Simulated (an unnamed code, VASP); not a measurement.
GaAs in VASP and in the unnamed code

```
CELL_PARAMETERS angstrom
-0.01569 2.81711 2.83864
2.81711 -0.01569 2.83864
2.80142 2.80142 0.00000
ATOMIC_POSITIONS crystal
Ga 0.99922 0.99922 0.00078
As 0.25078 0.25078 0.24922
```

Change from the starting cell: strained cell.

Alike in both runs: functional PBEsol; k mesh 10 × 10 × 10; occupations gaussian, width 0.02 eV; no spin polarisation.

The unnamed code relaxed the structure, and its values are those at the end. VASP's run is a single point on that final structure, the one shown.

|  | VASP | unnamed code |
| --- | --- | --- |
| version | VASP 6.6.1 | unnamed code |
| potentials or method | VASP PAW PBE potentials, release 64 (Ga_d, As) | scalar-relativistic, plane waves, PAW |
| plane-wave cutoff (eV) | 500 | 600 |
| valence electrons in the cell | 18 | 28 |

|  | VASP | unnamed code | unnamed code less VASP |
| --- | --- | --- | --- |
| gap on the k mesh at the Fermi level (eV) | 0.41 | 0.40 | -0.010 |
| least direct gap on the mesh (eV) | 0.41 | 0.40 | -0.010 |
| pressure (GPa) | 0.6 | 0.4 | -0.14 |

VASP's potentials were made for PBE, not for PBEsol, and the unnamed code warns of the same on its side. VASP's potentials hold 18 valence electrons a cell and the unnamed code's 28, so a difference there can come from the potentials and not from the codes. The unnamed code's warnings: stress scf threshold loose.

Time and hardware:

|  | VASP | unnamed code |
| --- | --- | --- |
| wall time | not given | 17 s |
| run on | 1 core | 3 threads |
| processor | Intel Xeon 8259CL | Intel Xeon at 2.3 GHz |
| launch command | `mpirun -np 1 vasp_std > vasp.out` | `dft run input.yaml --threads 3 --pin off --max-ram 6144MiB --backend cpu --events-out ev --progress --plain --runs-dir out` |

Each run was timed once on a host shared with other jobs, which can slow it. The unnamed code's time covers its whole relaxation, of 3 steps. The unnamed code was a development build.
